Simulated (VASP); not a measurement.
Runs of VASP 6.6.1 on Bi2TeSe2. The structure is that of space group R-3m (No. 166), or close to it. The cells are those of the table. 

```csv
cell,gap on the mesh (eV),pressure (GPa),largest force (eV/Å)
"a = 10.274 Å, angles 22.8°, 5 atoms",0.91,6.1,2.14
"a = 9.726 Å, angles 24.8°, 5 atoms",(a),6.3,2.07
"a = 9.858 Å, angles 24.1°, 5 atoms",0.73,(b),2.13
"a = 10.133 Å, angles 23.1°, 5 atoms",0.89,(c),2.16
```

Alike in all rows: task single point; level r2SCAN; potentials or basis VASP PAW PBE potentials, release 64 (Bi_d, Te, Se); no spin polarisation; k mesh 6 × 6 × 6; cutoff (eV) 520; smearing gaussian 0.05 eV.

Estimate the missing entries.

(a) 0.64; (b) 7.5; (c) 7.4.

Caveats: the cell stands under pressure; the PAW data sets were made with another functional, which shifts forces and pressure a little; spin-orbit coupling is left out, which moves the levels of the heavy elements.

A k mesh can miss the band edges, and the runs leave out spin-orbit coupling on Bi, Se, Te.

Timing: 4 timed runs behind this (r2SCAN single point; inputs of 5 atoms) needed 27 to 38 min of wall time each, on one MPI rank of Intel Xeon 6975P-C (Granite Rapids). Launch command: `mpirun -np 1 vasp_std > vasp.out`. The hosts were shared with other jobs, which can slow a run.
